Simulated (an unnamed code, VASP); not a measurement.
**C: VASP beside the unnamed code**

```
C
1.0
     2.54224    0.00000    0.00000
     0.00000    2.79659    0.00000
     0.00000    0.00000    6.66856
C
10
Direct
  0.00000 0.50000 0.00000
  0.50000 0.00000 0.50000
  0.75449 0.34510 0.35548
  0.24551 0.34510 0.64452
  0.75449 0.65490 0.64452
  0.24551 0.65490 0.35548
  0.74551 0.15490 0.14452
  0.25449 0.15490 0.85548
  0.74551 0.84510 0.85548
  0.25449 0.84510 0.14452
```

Alike in both runs: task relaxation of cell and atoms; functional PBE; k mesh 6 × 6 × 4; occupations gaussian, width 0.1 eV; no spin polarisation.

```csv
,VASP,unnamed code
version,VASP 6.6.1,unnamed code
potentials or method,"VASP PAW PBE potentials, release 64 (C), cutoff 600 eV","scalar-relativistic, plane waves, PAW"
valence electrons in the cell,40,40
```

```csv
,VASP,unnamed code,unnamed code less VASP
"gap on the k mesh at the Fermi level, each at its own relaxed structure (eV)",3.82,3.83,+0.011
relaxed volume (Å³/atom),5.62,5.62,-0.006
relaxed cell length with the largest relative difference (Å),2.592,2.591,-0.0011
```

Noted on VASP's run: the volume moved by over 15 %.

Run times:

|  | VASP | unnamed code |
| --- | --- | --- |
| wall time | not given | 52 s |
| run on | 1 core | 1 thread |
| processor | Intel Xeon 8259CL | Arm Neoverse V1 |
| launch command | `mpirun -np 1 vasp_std > vasp.out` | `dft run input.yaml --threads 1 --pin off --max-ram 2560MiB --backend cpu --events-out ev --progress --plain --runs-dir out` |

Each run was timed once on a host shared with other jobs, which can slow it. The unnamed code's time covers its whole relaxation, of 11 steps. The unnamed code was a development build.
